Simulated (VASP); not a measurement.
# Ir (P6_3/mmc) in VASP: notebook, part 2 of 2

VASP 6.6.1. Earlier steps stand in the parts before.

## Step 3: Elastic constants, PBEsol

This run uses another cell than the first one, of 13.86 Å³/atom.

INCAR

```
PREC = Accurate
ENCUT = 500
EDIFF = 1E-8
ISMEAR = -1
SIGMA = 0.15
LREAL = False
LASPH = True
NELM = 120
ALGO = Normal
ISIF = 3
LWAVE = False
LCHARG = False
GGA = PS
IBRION = 6
NFREE = 2
POTIM = 0.015
NSW = 1
GGA_COMPAT = False
```

KPOINTS

```
Automatic mesh
0
Gamma
  18 18 10
```

POSCAR

```
Ir
1.0
    2.7026939374      0.0000000000      0.0000000000
   -1.3513469687      2.3406016084      0.0000000000
    0.0000000000      0.0000000000      4.3820156764
Ir
2
Direct
    0.6666666667      0.3333333333      0.7500000000
    0.3333333333      0.6666666667      0.2500000000
```

Potentials or basis: VASP PAW PBE potentials, release 64 (Ir).

The run is started by

```console
cat potpaw_PBE.64/Ir/POTCAR > POTCAR
mpirun -np 1 vasp_std > vasp.out
```

OUTCAR:

```text
PREC = Accurate
   ENCUT = 500
   EDIFF = 1E-8
   ISMEAR = -1
   LREAL = False
   LASPH = True
   NELM = 120
   ISIF = 3
   GGA = PS
   IBRION = 6
   NFREE = 2
   POTIM = 0.015
   NSW = 1

 ion  position               nearest neighbor table
   1  0.667  0.333  0.750-   2 2.69   2 2.69   2 2.69   2 2.69   2 2.69   2 2.69
   2  0.333  0.667  0.250-   1 2.69   1 2.69   1 2.69   1 2.69   1 2.69   1 2.69

  LATTYP: Found a hexagonal cell.
 ALAT       =     2.7026939374
 C/A-ratio  =     1.6213510586

  Lattice vectors:

 A1 = (   2.7026939374,   0.0000000000,   0.0000000000)
 A2 = (  -1.3513469687,   2.3406016084,   0.0000000000)
 A3 = (   0.0000000000,   0.0000000000,   4.3820156764)

Analysis of symmetry for initial positions (statically):
=====================================================================
 Subroutine PRICEL returns:
 Original cell was already a primitive cell.

 Routine SETGRP: Setting up the symmetry group for a
 hexagonal supercell.

 Subroutine GETGRP returns: Found 24 space group operations
 (whereof 12 operations were pure point group operations)
 out of a pool of 24 trial point group operations.

The static configuration has the point symmetry D_3d.
 The point group associated with its full space group is D_6h.

[... 755 lines left out ...]
  external PRESSURE =      91.4972997 kB  Pullay stress =       0.0000000 kB
[... 17 lines left out ...]
  FREE ENERGIE OF THE ION-ELECTRON SYSTEM (eV)
  ---------------------------------------------------
  free  energy   TOTEN  =       -19.5515310232 eV

  energy  without entropy=      -19.3849680562  energy(sigma->0) =      -19.46824954

 INTERNAL STRAIN TENSORS FROM STRAINED CELLS
 ============================================

 INTERNAL STRAIN TENSOR FOR ION    1 for displacements in x,y,z  (eV/Angst):
          X           Y           Z          XY          YZ          ZX
  --------------------------------------------------------------------------------
  x     0.00000     0.00000     0.00000     2.03062     0.00000     0.00000
  y     2.02726    -2.02870    -0.00000    -0.00001     0.00000     0.00001
  z     0.00000    -0.00000     0.00000    -0.00000    -0.00514     0.00000

 INTERNAL STRAIN TENSORS FROM DISPLACED ATOMS
 ============================================

 INTERNAL STRAIN TENSOR FOR ION    1 for displacements in x,y,z  (eV/Angst):
          X           Y           Z          XY          YZ          ZX
  --------------------------------------------------------------------------------
  x     0.00000     0.00000     0.00000     2.02163     0.00000     0.00000
  y     2.02163    -2.02163    -0.00000     0.00000     0.00000     0.00000
  z    -0.00000    -0.00000     0.00000     0.00000    -0.00000     0.00000

 INTERNAL STRAIN TENSOR FOR ION    2 for displacements in x,y,z  (eV/Angst):
          X           Y           Z          XY          YZ          ZX
  --------------------------------------------------------------------------------
  x     0.00000     0.00000     0.00000    -2.02163     0.00000     0.00000
  y    -2.02163     2.02163     0.00000     0.00000     0.00000     0.00000
  z     0.00000     0.00000     0.00000     0.00000     0.00000     0.00000

 Eigenvectors and eigenvalues of the dynamical matrix
 ----------------------------------------------------

   1 f  =    6.449091 THz    40.520835 2PiTHz  215.118525 cm-1    26.671286 meV
             X         Y         Z           dx          dy          dz
      1.351347  0.780201  3.286512    -0.000000    0.000000    0.707107
     -0.000000  1.560401  1.095504     0.000000    0.000000   -0.707107
[... 16 lines left out ...]
   5 f  =    0.000000 THz     0.000000 2PiTHz    0.000000 cm-1     0.000000 meV
             X         Y         Z           dx          dy          dz
      1.351347  0.780201  3.286512    -0.000000    0.000000    0.707107
     -0.000000  1.560401  1.095504     0.000000    0.000000    0.707107

   6 f/i=    0.000000 THz     0.000000 2PiTHz    0.000000 cm-1     0.000000 meV
             X         Y         Z           dx          dy          dz
      1.351347  0.780201  3.286512    -0.706227   -0.035265   -0.000000
     -0.000000  1.560401  1.095504    -0.706227   -0.035265    0.000000

--------------------------------------------------------------------------------------------------------

 ELASTIC MODULI CONTR FROM IONIC RELAXATION (kBar)
 Direction    XX          YY          ZZ          XY          YZ          ZX
 --------------------------------------------------------------------------------
 XX         -41.7733     41.7733      0.0000      0.0000     -0.0000      0.0000
 YY          41.7733    -41.7733     -0.0000     -0.0000     -0.0000      0.0000
 ZZ           0.0000     -0.0000     -0.0000     -0.0000      0.0000      0.0000
 XY           0.0000     -0.0000     -0.0000    -41.7733      0.0000      0.0000
 YZ          -0.0000     -0.0000      0.0000      0.0000     -0.0000      0.0000
 ZX           0.0000      0.0000      0.0000      0.0000      0.0000      0.0000
 --------------------------------------------------------------------------------

 TOTAL ELASTIC MODULI (kBar)
 Direction    XX          YY          ZZ          XY          YZ          ZX
 --------------------------------------------------------------------------------
 XX        7140.8564   2499.3114   2827.8549      0.0000      0.0000      0.0000
 YY        2499.3114   7140.8564   2827.8549     -0.0000     -0.0000      0.0000
 ZZ        2827.8549   2827.8549   7125.4004      0.0000     -0.0000      0.0000
 XY           0.0000     -0.0000      0.0000   2320.7725     -0.0000     -0.0000
 YZ           0.0000     -0.0000     -0.0000     -0.0000   1116.8591      0.0000
 ZX          -0.0000      0.0000      0.0000      0.0000      0.0000   1116.8591
 --------------------------------------------------------------------------------
```

OSZICAR:

```text
N       E                     dE             d eps       ncg     rms          rms(c)
DAV:   1     0.151113485818E+03    0.15111E+03   -0.84847E+03  5772   0.136E+03
[... 190 lines left out ...]
DAV:   2    -0.195520274183E+02   -0.36615E-02   -0.41307E-02 10950   0.248E+00    0.133E-01
DAV:   3    -0.195517383120E+02    0.28911E-03   -0.10738E-03  9705   0.269E-01    0.844E-02
DAV:   4    -0.195515430568E+02    0.19526E-03   -0.65065E-04  9765   0.194E-01    0.184E-02
DAV:   5    -0.195515324163E+02    0.10641E-04   -0.44707E-05  9870   0.574E-02    0.728E-03
DAV:   6    -0.195515310174E+02    0.13989E-05   -0.90011E-06 10841   0.265E-02    0.152E-03
DAV:   7    -0.195515310332E+02   -0.15792E-07   -0.34751E-07 10070   0.533E-03    0.753E-04
DAV:   8    -0.195515310232E+02    0.99760E-08   -0.41058E-08  9798   0.197E-03
  17 F= -.19551531E+02 E0= -.19468250E+02  d E =-.166563E+00
```

It took 37 min on 1 thread of AMD EPYC 7R43 (Zen 3), shared host; peak memory 0.58 GiB.

What came out:

* Voigt bulk modulus: 428 GPa
* Highest phonon frequency at Γ: 215 cm⁻¹

Phonon frequencies in cm⁻¹ (negative: imaginary):
| q point | frequencies |
| --- | --- |
| (0.000, 0.000, 0.000) | 0 0 0 126 126 215 |

Elastic tensor in Voigt notation (GPa, in the Cartesian axes of the cell as first typed):
```
723 259 292   0   0   0
259 723 292   0   0   0
292 292 722   0   0   0
  0   0   0 112   0   0
  0   0   0   0 112   0
  0   0   0   0   0 232
```

Clamped-ion elastic tensor (GPa):
```
727 255 292   0   0   0
255 727 292   0   0   0
292 292 722   0   0   0
  0   0   0 112   0   0
  0   0   0   0 112   0
  0   0   0   0   0 236
```

Note on the elastic constants: the cell is under a pressure of 9.1 GPa, the mean of the first three numbers on the first "in kB" line of OUTCAR. By convention, VASP's IBRION = 6 tables give the curvature of the energy in logarithmic strain, while the moduli and stability follow from the slopes of stress against strain. In a stressed cell the two differ by the pressure in the nine constants of the upper-left block (C11, C12, …, C33). So 9.1 GPa was added to those nine, and the others, such as C44, are unchanged. That makes C11 723 GPa in place of 714, and the Voigt bulk modulus 428 GPa in place of 419. The table in the OUTCAR excerpt is as VASP printed it.

Caveat: the cell is under stress, which shifts elastic constants; the PAW data sets were made with another functional, which shifts forces and pressure a little; spin-orbit coupling is left out, which moves the levels of the heavy elements.
